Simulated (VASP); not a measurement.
# BeTe (F-43m) in VASP: G0W0 quasiparticle levels with LDA

Aim: the G0W0 quasiparticle levels of BeTe with LDA.

Everything below comes from runs of VASP 6.6.1. Logs are shortened: lines on timing, memory, paths and dates and some standing lists are left out, and cuts for length are marked.

### 1 The cell of the first run

Symmetry: F-43m, No. 216, cubic system. Conventional cell: a = 5.540 Å, b = 5.540 Å, c = 5.540 Å, α = 90.00°, β = 90.00°, γ = 90.00°. Within 3.2 Å of Be (site symmetry -43m) lie 4 Te at 2.40 Å. Within 3.2 Å of Te (site symmetry -43m) lie 4 Be at 2.40 Å.

### 2 G0W0 quasiparticle levels, LDA

Contents of POSCAR:

```
BeTe
1.0
    0.0000000000      2.7700000000      2.7700000000
    2.7700000000      0.0000000000      2.7700000000
    2.7700000000      2.7700000000      0.0000000000
Be Te
1 1
Direct
    0.0000000000      0.0000000000      0.0000000000
    0.2500000000      0.2500000000      0.2500000000
```

Contents of INCAR.step1:

```
SYSTEM = BeTe
PREC     = Accurate       ! precision mode
ENCUT    = 500            ! plane-wave cutoff, eV
EDIFF    = 1E-8           ! SCF threshold, eV
ISMEAR   = 0              ! smearing method
SIGMA    = 0.01           ! smearing width, eV
LREAL    = .False.        ! projectors in reciprocal space
LASPH    = .True.         ! aspherical terms in the spheres
NELM     = 60             ! most SCF steps
ALGO     = Normal         ! electronic algorithm
LWAVE    = .True.         ! write WAVECAR
LCHARG   = .False.        ! write CHGCAR
```

Contents of INCAR.step2:

```
SYSTEM = BeTe
PREC     = Accurate       ! precision mode
ENCUT    = 500            ! plane-wave cutoff, eV
EDIFF    = 1E-8           ! SCF threshold, eV
ISMEAR   = 0              ! smearing method
SIGMA    = 0.01           ! smearing width, eV
LREAL    = .False.        ! projectors in reciprocal space
LASPH    = .True.         ! aspherical terms in the spheres
NELM     = 1              ! most SCF steps
ALGO     = Exact          ! electronic algorithm
LWAVE    = .True.         ! write WAVECAR
LCHARG   = .False.        ! write CHGCAR
NBANDS   = 84             ! bands
LOPTICS  = .True.         ! frequency-dependent dielectric function
ISTART   = 1
```

Contents of INCAR.step3:

```
SYSTEM = BeTe
PREC     = Accurate       ! precision mode
ENCUT    = 500            ! plane-wave cutoff, eV
EDIFF    = 1E-8           ! SCF threshold, eV
ISMEAR   = 0              ! smearing method
SIGMA    = 0.01           ! smearing width, eV
LREAL    = .False.        ! projectors in reciprocal space
LASPH    = .True.         ! aspherical terms in the spheres
ALGO     = EVGW0          ! electronic algorithm
LWAVE    = .False.        ! write WAVECAR
LCHARG   = .False.        ! write CHGCAR
NELMGW   = 1            
NBANDS   = 84             ! bands
ENCUTGW  = 100.0          ! cutoff of the response function
NOMEGA   = 48             ! frequency points
PRECFOCK = Fast         
ISTART   = 1            
NBANDSGW = 12
```

Contents of KPOINTS:

```
Automatic mesh
0
Gamma
  4 4 4
  0 0 0
```

Potentials or basis: VASP PAW LDA potentials, release 64 (Be_GW, Te_GW).

On the command line:

```
> cat potpaw_LDA.64/Be_GW/POTCAR potpaw_LDA.64/Te_GW/POTCAR > POTCAR
> cp INCAR.step1 INCAR
> mpirun -np 1 vasp_std > vasp.out
> cp INCAR.step2 INCAR
> mpirun -np 1 vasp_std > vasp.out
> cp INCAR.step3 INCAR
> mpirun -np 1 vasp_std > vasp.out
```

OUTCAR:

```text
SYSTEM = BeTe
   PREC = Accurate
   ENCUT = 500
   EDIFF = 1E-8
   ISMEAR = 0
   LREAL = .False.
   LASPH = .True.
   NELMGW = 1
   ENCUTGW = 100.0
   PRECFOCK = Fast
   ISTART = 1

 ion  position               nearest neighbor table
   1  0.000  0.000  0.000-   2 2.40   2 2.40   2 2.40   2 2.40
   2  0.250  0.250  0.250-   1 2.40   1 2.40   1 2.40   1 2.40

  LATTYP: Found a face centered cubic cell.
 ALAT       =     5.5400000000

  Lattice vectors:

 A1 = (   0.0000000000,   2.7700000000,   2.7700000000)
 A2 = (   2.7700000000,   0.0000000000,   2.7700000000)
 A3 = (   2.7700000000,   2.7700000000,   0.0000000000)

Analysis of symmetry for initial positions (statically):
=====================================================================
 Subroutine PRICEL returns:
 Original cell was already a primitive cell.

 Routine SETGRP: Setting up the symmetry group for a
 face centered cubic supercell.

 Subroutine GETGRP returns: Found 24 space group operations
 (whereof 24 operations were pure point group operations)
 out of a pool of 48 trial point group operations.

The static configuration has the point symmetry T_d .

Analysis of symmetry for dynamics (positions and initial velocities):
=====================================================================
 Subroutine PRICEL returns:
 Original cell was already a primitive cell.

 Routine SETGRP: Setting up the symmetry group for a
 face centered cubic supercell.

 Subroutine GETGRP returns: Found 24 space group operations
 (whereof 24 operations were pure point group operations)
 out of a pool of 48 trial point group operations.

The dynamic configuration has the point symmetry T_d .

 Subroutine INISYM returns: Found 24 space group operations
 (whereof 24 operations are pure point group operations),
 and found     1 'primitive' translations

----------------------------------------------------------------------------------------

                                     Primitive cell

  volume of cell :      42.5079

  direct lattice vectors                    reciprocal lattice vectors
     0.000000000  2.770000000  2.770000000    -0.180505415  0.180505415  0.180505415
     2.770000000  0.000000000  2.770000000     0.180505415 -0.180505415  0.180505415
     2.770000000  2.770000000  0.000000000     0.180505415  0.180505415 -0.180505415

  length of vectors
     3.917371568  3.917371568  3.917371568     0.312644550  0.312644550  0.312644550

  position of ions in fractional coordinates (direct lattice)
     0.000000000  0.000000000  0.000000000
     0.250000000  0.250000000  0.250000000

  ion indices of the primitive-cell ions
   primitive index   ion index
                 1           1
                 2           2

----------------------------------------------------------------------------------------

 KPOINTS: Automatic mesh

Automatic generation of k-mesh.
 Grid dimensions read from file:
 generate k-points for:    4    4    4

 Generating k-lattice:

  Cartesian coordinates                     Fractional coordinates (reciprocal lattice)
    -0.045126354  0.045126354  0.045126354     0.250000000  0.000000000  0.000000000
     0.045126354 -0.045126354  0.045126354     0.000000000  0.250000000  0.000000000
     0.045126354  0.045126354 -0.045126354     0.000000000  0.000000000  0.250000000

  Length of vectors
     0.078161138  0.078161138  0.078161138

  Shift w.r.t. Gamma in fractional coordinates (k-lattice)
     0.000000000  0.000000000  0.000000000

 Subroutine IBZKPT returns following result:
 ===========================================

 Found      8 irreducible k-points:

 Following reciprocal coordinates:
            Coordinates               Weight
  0.000000  0.000000  0.000000      1.000000
  0.250000  0.000000  0.000000      8.000000
  0.500000  0.000000  0.000000      4.000000
  0.250000  0.250000  0.000000      6.000000
  0.500000  0.250000  0.000000     24.000000
 -0.250000  0.250000  0.000000     12.000000
  0.500000  0.500000  0.000000      3.000000
 -0.250000  0.500000  0.250000      6.000000
   k-points           NKPTS =      8   k-points in BZ     NKDIM =     64   number of bands    NBANDS=     84
   number of dos      NEDOS =    301   number of ions     NIONS =      2
   total plane-waves  NPLWV =  27000
   dimension x,y,z NGX =    30 NGY =   30 NGZ =   30
   dimension x,y,z NGXF=    60 NGYF=   60 NGZF=   60
   ions per type =               1   1
   NGX,Y,Z   is equivalent  to a cutoff of  12.73, 12.73, 12.73 a.u.
   NGXF,Y,Z  is equivalent  to a cutoff of  25.46, 25.46, 25.46 a.u.
 SYSTEM =  BeTe
   PREC   = accura    normal or accurate (medium, high low for compatibility)
   ISTART =      1    job   : 0-new  1-cont  2-samecut
   ICHARG =      0    charge: 1-file 2-atom 10-const
   ISPIN  =      1    spin polarized calculation?
   LNONCOLLINEAR =      F non collinear calculations
   LSORBIT =      F    spin-orbit coupling
   LASPH  =      T    aspherical Exc in radial PAW
   ENCUT  =  500.0 eV  36.75 Ry    6.06 a.u.   7.14  7.14  7.14*2*pi/ulx,y,z
   NELM   =     60;   NELMIN=  2; NELMDL=  0     # of ELM steps
   EDIFF  = 0.1E-07   stopping-criterion for ELM
   LREAL  =      F    real-space projection
   EDIFFG = 0.1E-06   stopping-criterion for IOM
   NSW    =      0    number of steps for IOM
   IBRION =     -1    ionic relax: 0-MD 1-quasi-New 2-CG
   NFREE  =      0    steps in history (QN), initial steepest desc. (CG)
   ISIF   =      0    stress and relaxation
   ISYM   =      3    0-nonsym 1-usesym 2-fastsym
   POTIM  = 0.5000    time-step for ionic-motion
   TEBEG  =    0.0;   TEEND  =   0.0 temperature during run
   PSTRESS=    0.0 pullay stress
   NELECT =       8.0000    total number of electrons
   NUPDOWN=      -1.0000    fix difference up-down
   EMIN   =  10.00;   EMAX   =-10.00  energy-range for DOS
   EFERMI =   0.00;   METHOD = LEGACY
   ISMEAR =     0;   SIGMA  =   0.01  broadening in eV -4-tet -1-fermi 0-gaus
   EFERMI_NEDOS =   21; number of points for ismear=-14 and -15
   IALGO  =     38    algorithm
   IMIX   =      4    mixing-type and parameters
     AMIX     =   0.40;   BMIX     =  1.00
     AMIX_MAG =   1.60;   BMIX_MAG =  1.00
  volume/ion in A,a.u.               =      21.25       143.43
  Fermi-wavevector in a.u.,A,eV,Ry     =   0.938170  1.772885 11.975354  0.880164
  Thomas-Fermi vector in A             =   2.065355
   LORBIT       =      0    0 simple, 1 ext, 2 COOP (PROOUT), +10 PAW based schemes
   GGA     = CA    functional components
   LHFCALC =     T    Hartree Fock is set to
   PRECFOCK=fast      Normal, Fast or Accurate (Low or Medium for compatibility)
   ENCUT4O =  -1.0   cutoff for four orbital integrals eV
   NKREDX  =     1    reduce k-point grid by
   NKREDY  =     1    reduce k-point grid by
   NKREDZ  =     1    reduce k-point grid by
   AEXX    =    1.0000 exact exchange contribution
   HFSCREEN=    0.0000 screening length (either q_TF or 0.3 A-1)
   HFSCREENC=   0.0000 screening length for correlation (either q_TF or 0.3 A-1)
   ENCUTFOCK=  -1.0 apply spherical cutoff to Coloumb kernel
   IVDW    =     0    specifies the selected vdW correction
   LEPSILON=     F    determine dielectric tensor
   LRPA    =     F    only Hartree local field effects (RPA)
   LRPAFORCE           =     F    calculate RPA forces
   ENCUTGW             = 100.0    cutoff for response function in eV
   ENCUTGWSOFT         =  80.0    soft cutoff for Coulomb kernel in GW response function in eV
   ENCUTLF             =  -1.0    cutoff for local field effects
   NELMGW              =     1    number of iterations in solving QP/BSE equation
   NELMHF              =     1    number of iterations in the inner HF iteration
   NKREDLFX            =     1    NKREDLFY  =   1   NKREDLFZ  =   1
 non-spin polarized calculation
 Gauss-broadening in eV      SIGMA  =   0.01
  energy-cutoff  :      500.00
  volume of cell :       42.51
 maximum number of plane-waves:      1106
 NGX is ok and might be reduce to    30
  NGX = 16; NGY = 16; NGZ = 16
   NGX = 15   NGY = 15   NGZ = 15
 maximum number of plane-waves:       113
 NGX is ok and might be reduce to    14

 QP shifts <psi_nk| G(iteration)W_0 |psi_nk>: iteration 1
 for sc-GW calculations column KS-energies equals QP-energies in previous step
 and V_xc(KS)=  KS-energies - (<T + V_ion + V_H > + <T+V_H+V_ion>^1  + <V_x>^1)

 k-point   1 :       0.0000    0.0000    0.0000
  band No.  KS-energies  QP-energies   sigma(KS)   V_xc(KS)     V^pw_x(r,r')   Z            occupation Imag(sigma)

      1      -7.3571      -7.9022     -11.8302     -11.0766     -17.7537       0.7233       2.0000       1.2368
      2       5.2974       4.9355     -11.8758     -11.4175     -13.0443       0.7895       2.0000       0.0575
      3       5.2974       4.9355     -11.8758     -11.4175     -13.0443       0.7895       2.0000       0.0575
      4       5.2974       4.9355     -11.8758     -11.4175     -13.0443       0.7895       2.0000       0.0575
      5       8.8403       9.4117      -8.9885      -9.7286      -4.8974       0.7720       0.0000      -0.0901
      6       8.8403       9.4117      -8.9885      -9.7286      -4.8974       0.7720       0.0000      -0.0901
      7       8.8403       9.4117      -8.9885      -9.7286      -4.8974       0.7720       0.0000      -0.0901
      8       9.3795      10.2060      -8.9152      -9.9780      -4.6076       0.7776       0.0000      -0.1014
      9      13.5365      13.9088      -8.0037      -8.5005      -2.5687       0.7494       0.0000      -0.2307
     10      15.9131      16.3435      -8.9701      -9.5380      -3.8356       0.7579       0.0000      -0.2727
     11      15.9131      16.3435      -8.9701      -9.5380      -3.8356       0.7579       0.0000      -0.2727
     12      16.5341      16.8929      -7.8642      -8.3300      -2.2042       0.7703       0.0000      -0.4916

 k-point   2 :       0.2500    0.0000    0.0000
  band No.  KS-energies  QP-energies   sigma(KS)   V_xc(KS)     V^pw_x(r,r')   Z            occupation Imag(sigma)
[... 97 lines left out ...]
      1      -5.3206      -5.5733     -12.2085     -11.8593     -17.4438       0.7238       2.0000       0.8671
      2       0.5421      -0.1437     -11.3172     -10.3782     -14.1633       0.7302       2.0000       0.1657
      3       1.3064       0.7493     -10.8674     -10.1253     -13.1448       0.7506       2.0000       0.1185
      4       1.8202       1.2969     -10.7992     -10.1080     -12.8128       0.7571       2.0000       0.1004
      5      10.5215      10.9246      -8.6266      -9.1436      -4.4380       0.7795       0.0000      -0.1100
      6      10.7451      11.2400      -8.5000      -9.1433      -3.9424       0.7693       0.0000      -0.1197
      7      10.8865      11.6020      -8.7888      -9.7351      -3.8803       0.7562       0.0000      -0.1410
      8      11.7094      12.2473      -9.4620     -10.1778      -4.6386       0.7515       0.0000      -0.1572
      9      16.4631      17.1614      -9.2700     -10.2198      -3.2353       0.7351       0.0000      -0.4336
     10      17.3089      17.9198      -9.5434     -10.3660      -3.5672       0.7427       0.0000      -0.5321
     11      18.4597      19.0823      -8.7923      -9.6219      -2.7457       0.7505       0.0000      -0.5454
     12      19.4745      20.1044      -8.9920      -9.8117      -2.9560       0.7685       0.0000      -0.7089
```

Wall time 1.8 min (1 thread of Intel Xeon 8259CL, shared host); peak memory 0.4 GiB.

Results:

* Quasiparticle gap: 2.50 eV
* Least direct quasiparticle gap: 4.48 eV
* Band gap of the starting levels on the mesh: 1.74 eV
* Least direct gap of the starting levels on the mesh: 3.54 eV

Caveat: the k points lie up to 0.49 Å⁻¹ apart; bands, screening cutoff and mesh are small and nothing is extrapolated, so the quasiparticle values aren't converged; spin-orbit coupling is left out, which moves the levels of the heavy elements.
